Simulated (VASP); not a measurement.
Input of a VASP 6.6.1 run:

The input INCAR:

```
SYSTEM = W16S31
PREC = Accurate ; ENCUT = 520
EDIFF = 1E-6 ; ISMEAR = 0
SIGMA = 0.05 ; LREAL = Auto
LASPH = .TRUE. ; NELM = 150
ALGO = Normal ; ISIF = 2
LWAVE = .FALSE. ; LCHARG = .TRUE.
ISPIN = 2 ; MAGMOM = 0 0 0 0.2 0 0.2 0 0 0 0 0 0 0 0 0.2 0 0.2 0.2 0 0.2 0 0 0 0 0 0.2 0 0.2 0 0 0 0.2 0 0 0 0 0 0 0 0 0 0 0 0 0 0 0
LORBIT = 11 ; LMAXMIX = 4
GGA = PE ; LELF = .TRUE.
LVHAR = .TRUE. ; NELECT = 408.0
NBANDS = 238 ; LUSENCCL = .FALSE.
```

Contents of KPOINTS:

```
Automatic mesh
0
G
  2 1 1
  0 0 0
```

The input POSCAR:

```
W16S31
1.0
   -3.1580000000     -5.4698160000     -0.0000010000
    9.4740000000     -5.4698160000      0.0000000000
    0.0000000000      1.8232720000     12.3266670000
W S
16 31
Direct
    0.0007795076      0.0004777921      0.0013642632
    0.5008880843      0.0004850229      0.0019656681
    0.2507723701      0.2505209080      0.0019321116
    0.3682555971      0.1221232955      0.5031130377
    0.7510697567      0.2505441780      0.0019964179
    0.8837617013      0.1221376602      0.5030938101
    0.5009695697      0.5006722165      0.0021828344
    0.6243711054      0.3730011317      0.4964207768
    0.0009080923      0.5006366430      0.0021795276
    0.1248071528      0.3716944793      0.4982294334
    0.7509624412      0.7507565601      0.0021745714
    0.8748249514      0.6254690451      0.4971427531
    0.2508566805      0.7507323524      0.0021676665
    0.3741577467      0.6255011969      0.4971248055
    0.1260975240      0.8822599041      0.5034868679
    0.6257212679      0.8781196747      0.5022429304
    0.5937708797      0.0314017454      0.3750280457
    0.3376721498      0.2731220015      0.3713279191
    0.4688648817      0.1566573936      0.8742686423
    0.8480180187      0.2731409586      0.3712936771
    0.9687980784      0.1568055611      0.8739849415
    0.5922501786      0.5311223790      0.3689983037
    0.7187821861      0.4067931285      0.8743143745
    0.0925413243      0.5294377947      0.3701482874
    0.2188491484      0.4067749077      0.8742882035
    0.8475159018      0.7896761656      0.3740409886
    0.9687360154      0.6566145120      0.8743728058
    0.3395127225      0.7896907693      0.3739863119
    0.4688319575      0.6566370268      0.8743856697
    0.2190695188      0.9064490925      0.8740109454
    0.7184140965      0.9064163963      0.8739895466
    0.1587697607      0.0537921476      0.6338187979
    0.6579810684      0.0563614637      0.6299153455
    0.4092378133      0.3011219893      0.6263403251
    0.5330614914      0.1778908393      0.1296877273
    0.9049003608      0.3011348475      0.6263444620
    0.0330967784      0.1772197555      0.1296222236
    0.6563891721      0.5512988648      0.6240043347
    0.7830604916      0.4277405326      0.1298351327
    0.1564217124      0.5517096678      0.6239368105
    0.2830852431      0.4277361388      0.1298030509
    0.9105302389      0.8017021862      0.6279961742
    0.0330823397      0.6781674074      0.1300320257
    0.4043790391      0.8016971871      0.6279512547
    0.5330370742      0.6782039475      0.1300036966
    0.2822576586      0.9285877781      0.1298612114
    0.7837669909      0.9285608933      0.1298949524
```

Potentials or basis: VASP PAW PBE potentials, release 64 (W_sv, S).

Launch:

```bash
$ cat potpaw_PBE.64/W_sv/POTCAR potpaw_PBE.64/S/POTCAR > POTCAR
$ mpirun -np 1 vasp_std > vasp.out
```

(1) Predict the site moments.

(2) Predict the largest force.

Results:

(1) W +0.01, +0.03, +0.04, +0.05, +0.02, -0.00 (each value once); S +0.01, +0.00 (each value once) μB.

(2) 0.245 eV/Å.

Caveat: the k points lie up to 0.58 Å⁻¹ apart; the cell carries a net charge on a neutralising background, which shifts energy and pressure.

Time and hardware: the PBE single point behind this (47 atoms in its input) needed 6.2 min of wall time on one NVIDIA H100 GPU, with one MPI rank of Intel Xeon Platinum 8481C (Sapphire Rapids). The host and GPU were shared, so the time is rough.
